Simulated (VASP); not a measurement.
# Hf (P6_3/mmc) in VASP: single point with r2SCAN

Aim: the single point of Hf with r2SCAN.

Everything below comes from runs of VASP 6.6.1. Logs are shortened: lines on timing, memory, paths and dates and some standing lists are left out, and cuts for length are marked.

### 1 The cell of the first run

It takes space group P6_3/mmc (No. 194, hexagonal). The conventional cell has a = 3.200 Å, b = 3.200 Å, c = 5.062 Å, α = 90.00°, β = 90.00°, γ = 120.00°. Within 4.1 Å of Hf (site symmetry -6m2) lie 12 Hf at 3.13 to 3.20 Å.

### 2 Single point, r2SCAN

The input, POSCAR:

```
Hf
1.0
    3.1995212998      0.0000000000      0.0000000000
   -1.5997606499      2.7708667256      0.0000000000
    0.0000000000      0.0000000000      5.0622642173
Hf
2
Direct
    0.3333333333      0.6666666667      0.2500000000
    0.6666666667      0.3333333333      0.7500000000
```

The input, INCAR.step1:

```
SYSTEM = Hf
  PREC = Accurate
  ENCUT = 550
  ISMEAR = 1
  SIGMA = 0.05
  LREAL = .False.
  LASPH = .True.
  NELM = 120
  NBANDS = 17
  GGA = PE
  ALGO = Normal
  EDIFF = 1E-5
  LWAVE = .True.
  LCHARG = .False.
  GGA_COMPAT = .False.
```

The input, INCAR.step2:

```
SYSTEM = Hf
  PREC = Accurate
  ENCUT = 550
  EDIFF = 1E-6
  ISMEAR = 1
  SIGMA = 0.05
  LREAL = .False.
  LASPH = .True.
  NELM = 120
  ALGO = Normal
  ISIF = 2
  LWAVE = .False.
  LCHARG = .True.
  METAGGA = R2SCAN
  LMIXTAU = .True.
  LELF = .True.
  LVHAR = .True.
  NBANDS = 17
  ISTART = 1
  GGA_COMPAT = .False.
```

The input, KPOINTS:

```
Automatic mesh
0
Gamma
  6 6 4
  0 0 0
```

Potentials or basis: VASP PAW PBE potentials, release 64 (Hf_pv).

Run with:

```bash
$ cat potpaw_PBE.64/Hf_pv/POTCAR > POTCAR
$ cp INCAR.step1 INCAR
$ mpirun -np 1 vasp_std > vasp.out
$ cp INCAR.step2 INCAR
$ mpirun -np 1 vasp_std > vasp.out
```

OUTCAR:

```text
SYSTEM = Hf
   PREC = Accurate
   ENCUT = 550
   EDIFF = 1E-6
   ISMEAR = 1
   LREAL = .False.
   LASPH = .True.
   NELM = 120
   ISIF = 2
   METAGGA = R2SCAN
   ISTART = 1

 ion  position               nearest neighbor table
   1  0.333  0.667  0.250-   2 3.13   2 3.13   2 3.13   2 3.13   2 3.13   2 3.13
   2  0.667  0.333  0.750-   1 3.13   1 3.13   1 3.13   1 3.13   1 3.13   1 3.13

  LATTYP: Found a hexagonal cell.
 ALAT       =     3.1995212998
 C/A-ratio  =     1.5821942544

  Lattice vectors:

 A1 = (   3.1995212998,   0.0000000000,   0.0000000000)
 A2 = (  -1.5997606499,   2.7708667256,   0.0000000000)
 A3 = (   0.0000000000,   0.0000000000,   5.0622642173)

Analysis of symmetry for initial positions (statically):
=====================================================================
 Subroutine PRICEL returns:
 Original cell was already a primitive cell.

 Routine SETGRP: Setting up the symmetry group for a
 hexagonal supercell.

 Subroutine GETGRP returns: Found 24 space group operations
 (whereof 12 operations were pure point group operations)
 out of a pool of 24 trial point group operations.

The static configuration has the point symmetry D_3d.
 The point group associated with its full space group is D_6h.

Analysis of symmetry for dynamics (positions and initial velocities):
=====================================================================
 Subroutine PRICEL returns:
 Original cell was already a primitive cell.

 Routine SETGRP: Setting up the symmetry group for a
 hexagonal supercell.

 Subroutine GETGRP returns: Found 24 space group operations
 (whereof 12 operations were pure point group operations)
 out of a pool of 24 trial point group operations.

The dynamic configuration has the point symmetry D_3d.
 The point group associated with its full space group is D_6h.

 Subroutine INISYM returns: Found 24 space group operations
 (whereof 12 operations are pure point group operations),
 and found     1 'primitive' translations

----------------------------------------------------------------------------------------

                                     Primitive cell

  volume of cell :      44.8792

  direct lattice vectors                    reciprocal lattice vectors
     3.199521300  0.000000000  0.000000000     0.312546755  0.180448953  0.000000000
    -1.599760650  2.770866726  0.000000000     0.000000000  0.360897906  0.000000000
     0.000000000  0.000000000  5.062264217     0.000000000  0.000000000  0.197540064

  length of vectors
     3.199521300  3.199521300  5.062264217     0.360897906  0.360897906  0.197540064

  position of ions in fractional coordinates (direct lattice)
     0.333333333  0.666666667  0.250000000
     0.666666667  0.333333333  0.750000000

  ion indices of the primitive-cell ions
   primitive index   ion index
                 1           1
                 2           2

----------------------------------------------------------------------------------------

 KPOINTS: Automatic mesh

Automatic generation of k-mesh.
 Grid dimensions read from file:
 generate k-points for:    6    6    4

 Generating k-lattice:

  Cartesian coordinates                     Fractional coordinates (reciprocal lattice)
     0.052091126  0.030074826  0.000000000     0.166666667  0.000000000  0.000000000
     0.000000000  0.060149651  0.000000000     0.000000000  0.166666667  0.000000000
     0.000000000  0.000000000  0.049385016     0.000000000  0.000000000  0.250000000

  Length of vectors
     0.060149651  0.060149651  0.049385016

  Shift w.r.t. Gamma in fractional coordinates (k-lattice)
     0.000000000  0.000000000  0.000000000

 Subroutine IBZKPT returns following result:
 ===========================================

 Found     21 irreducible k-points:

 Following reciprocal coordinates:
            Coordinates               Weight
  0.000000  0.000000  0.000000      1.000000
  0.166667  0.000000  0.000000      6.000000
  0.333333  0.000000  0.000000      6.000000
  0.500000  0.000000  0.000000      3.000000
  0.166667  0.166667  0.000000      6.000000
  0.333333  0.166667  0.000000     12.000000
[... 13 lines left out ...]
  0.333333  0.166667  0.500000     12.000000
  0.333333  0.333333  0.500000      2.000000
   k-points           NKPTS =     21   k-points in BZ     NKDIM =     21   number of bands    NBANDS=     17
   number of dos      NEDOS =    301   number of ions     NIONS =      2
   total plane-waves  NPLWV =  23040
   dimension x,y,z NGX =    24 NGY =   24 NGZ =   40
   dimension x,y,z NGXF=    48 NGYF=   48 NGZF=   80
   ions per type =               2
   NGX,Y,Z   is equivalent  to a cutoff of  12.47, 12.47, 13.14 a.u.
   NGXF,Y,Z  is equivalent  to a cutoff of  24.94, 24.94, 26.27 a.u.
 SYSTEM =  Hf
   PREC   = accura    normal or accurate (medium, high low for compatibility)
   ISTART =      1    job   : 0-new  1-cont  2-samecut
   ICHARG =      0    charge: 1-file 2-atom 10-const
   ISPIN  =      1    spin polarized calculation?
   LNONCOLLINEAR =      F non collinear calculations
   LSORBIT =      F    spin-orbit coupling
   LASPH  =      T    aspherical Exc in radial PAW
   ENCUT  =  550.0 eV  40.42 Ry    6.36 a.u.   6.12  6.12  9.68*2*pi/ulx,y,z
   NELM   =    120;   NELMIN=  2; NELMDL=  0     # of ELM steps
   EDIFF  = 0.1E-05   stopping-criterion for ELM
   LREAL  =      F    real-space projection
   EDIFFG = 0.1E-04   stopping-criterion for IOM
   NSW    =      0    number of steps for IOM
   IBRION =     -1    ionic relax: 0-MD 1-quasi-New 2-CG
   NFREE  =      0    steps in history (QN), initial steepest desc. (CG)
   ISIF   =      2    stress and relaxation
   ISYM   =      2    0-nonsym 1-usesym 2-fastsym
   POTIM  = 0.5000    time-step for ionic-motion
   TEBEG  =    0.0;   TEEND  =   0.0 temperature during run
   PSTRESS=    0.0 pullay stress
   NELECT =      20.0000    total number of electrons
   NUPDOWN=      -1.0000    fix difference up-down
   EMIN   =  10.00;   EMAX   =-10.00  energy-range for DOS
   EFERMI =   0.00;   METHOD = LEGACY
   ISMEAR =     1;   SIGMA  =   0.05  broadening in eV -4-tet -1-fermi 0-gaus
   EFERMI_NEDOS =   21; number of points for ismear=-14 and -15
   IALGO  =     38    algorithm
   IMIX   =      4    mixing-type and parameters
     AMIX     =   0.40;   BMIX     =  1.00
     AMIX_MAG =   1.60;   BMIX_MAG =  1.00
  volume/ion in A,a.u.               =      22.44       151.43
  Fermi-wavevector in a.u.,A,eV,Ry     =   1.250460  2.363026 21.274740  1.563649
  Thomas-Fermi vector in A             =   2.384453
   LORBIT       =      0    0 simple, 1 ext, 2 COOP (PROOUT), +10 PAW based schemes
   METAGGA = R2SCAN    functional components
   LHFCALC =     F    Hartree Fock is set to
   AEXX    =    0.0000 exact exchange contribution
   IVDW    =     0    specifies the selected vdW correction
   LEPSILON=     F    determine dielectric tensor
   LRPA    =     F    only Hartree local field effects (RPA)
 non-spin polarized calculation
 Methfessel and Paxton  Order N= 1 SIGMA  =   0.05
  energy-cutoff  :      550.00
  volume of cell :       44.88
 maximum number of plane-waves:      1329
   NGX = 13   NGY = 13   NGZ = 19

 number of electron      20.0000005 magnetization

 Free energy of the ion-electron system (eV)
  ---------------------------------------------------
  ext. energy  EPLUGINS =         0.00000000
  ---------------------------------------------------
  free energy    TOTEN  =       -90.27092208 eV

  energy without entropy =      -90.26758638  energy(sigma->0) =      -90.26981018

 E-fermi :   4.8425     XC(G=0): -12.1393

 val. band max:        4.8375843539   @ k =   0.3333   0.1667   0.5000
 cond. band min:       4.8624701461   @ k =   0.1667   0.0000   0.0000
 fundamental gap:      0.0248857921
 Fermi energy:         4.8424665849

 k-point     1 :       0.0000    0.0000    0.0000
  band No.  band energies     occupation
      1     -27.4306      2.00000
      2     -26.6954      2.00000
      3     -26.6954      2.00000
      4     -26.5680      2.00000
      5     -26.5680      2.00000
      6     -26.5456      2.00000
[... 9 lines left out ...]
     16       7.7362      0.00000
     17      10.4574      0.00000

 k-point     2 :       0.1667    0.0000    0.0000
  band No.  band energies     occupation
      1     -27.3591      2.00000
      2     -26.8415      2.00000
      3     -26.7431      2.00000
      4     -26.7187      2.00000
      5     -26.5882      2.00000
      6     -26.5790      2.00000
[... 9 lines left out ...]
     16       7.7547      0.00000
     17      10.9626      0.00000

 k-point     3 :       0.3333    0.0000    0.0000
  band No.  band energies     occupation
      1     -27.1846      2.00000
      2     -27.1342      2.00000
      3     -26.9980      2.00000
      4     -26.8316      2.00000
      5     -26.6769      2.00000
      6     -26.6338      2.00000
[... 9 lines left out ...]
     16       9.7095      0.00000
     17      11.4759      0.00000

 k-point     4 :       0.5000    0.0000    0.0000
  band No.  band energies     occupation
      1     -27.2794      2.00000
      2     -27.1290      2.00000
      3     -27.0542      2.00000
      4     -26.8738      2.00000
      5     -26.7686      2.00000
      6     -26.6581      2.00000
[... 9 lines left out ...]
     16      11.6131      0.00000
     17      12.0035      0.00000
[... 283 lines left out ...]
      1     -27.1552      2.00000
      2     -27.1552      2.00000
      3     -26.7947      2.00000
      4     -26.7947      2.00000
      5     -26.7058      2.00000
      6     -26.7058      2.00000
[... 9 lines left out ...]
     16       9.7647      0.00000
     17      10.6571      0.00000

 k-point    20 :       0.3333    0.1667    0.5000
  band No.  band energies     occupation
      1     -27.2812      2.00000
      2     -27.2812      2.00000
      3     -26.8920      2.00000
      4     -26.8920      2.00000
      5     -26.7075      2.00000
      6     -26.7075      2.00000
[... 9 lines left out ...]
     16      10.6340      0.00000
     17      11.9393      0.00000

 k-point    21 :       0.3333    0.3333    0.5000
  band No.  band energies     occupation
      1     -27.2381      2.00000
      2     -27.2381      2.00000
      3     -27.0289      2.00000
      4     -27.0289      2.00000
      5     -26.6916      2.00000
      6     -26.6916      2.00000
[... 9 lines left out ...]
     16      10.1471      0.00000
     17      13.6864      0.00000

------------------------ aborting loop because EDIFF is reached ----------------------------------------

  FORCE on cell =-STRESS in cart. coord.  units (eV):
  Direction    XX          YY          ZZ          XY          YZ          ZX
  --------------------------------------------------------------------------------------
  -------------------------------------------------------------------------------------
  Total       -0.2190246     -0.2190246      0.0439836     -0.0000000      0.0000000      0.0000000
  in kB       -7.8191230     -7.8191230      1.5702043     -0.0000000      0.0000000      0.0000000
  external PRESSURE =      -4.6893473 kB  Pullay stress =       0.0000000 kB

 VOLUME and BASIS-vectors are now :
 -----------------------------------------------------------------------------
  energy-cutoff  :      550.00
  volume of cell :       44.88
      direct lattice vectors                 reciprocal lattice vectors
     3.199521300  0.000000000  0.000000000     0.312546755  0.180448953  0.000000000
    -1.599760650  2.770866726  0.000000000     0.000000000  0.360897906  0.000000000
     0.000000000  0.000000000  5.062264217     0.000000000  0.000000000  0.197540064

 POSITION                                       TOTAL-FORCE (eV/Angst)
 -----------------------------------------------------------------------------------
     -0.00000      1.84724      1.26557         0.000000     -0.000000      0.000000
      1.59976      0.92362      3.79670        -0.000000      0.000000      0.000000
 -----------------------------------------------------------------------------------
    total drift:                               -0.000000      0.000000     -0.000000

  FREE ENERGIE OF THE ION-ELECTRON SYSTEM (eV)
  ---------------------------------------------------
  free  energy   TOTEN  =       -90.2709220806 eV

  energy  without entropy=      -90.2675863776  energy(sigma->0) =      -90.26981018
```

It took 55 s on 1 thread of Intel Xeon 8481C, shared host; peak memory 0.17 GiB.

Results:

* Free energy: -90.2709 eV
* Pressure: -0.5 GPa
* Band gap on the k mesh: zero (bands 10 and 11 overlap by 1.67 eV)

Caveat: the k points lie up to 0.38 Å⁻¹ apart, too coarse for converged energies and pressures of a metal; the PAW data sets were made with another functional, which shifts forces and pressure a little; spin-orbit coupling is left out, which moves the levels of the heavy elements.

The gap in the log of VASP goes by the Fermi energy; the results here count the filled bands.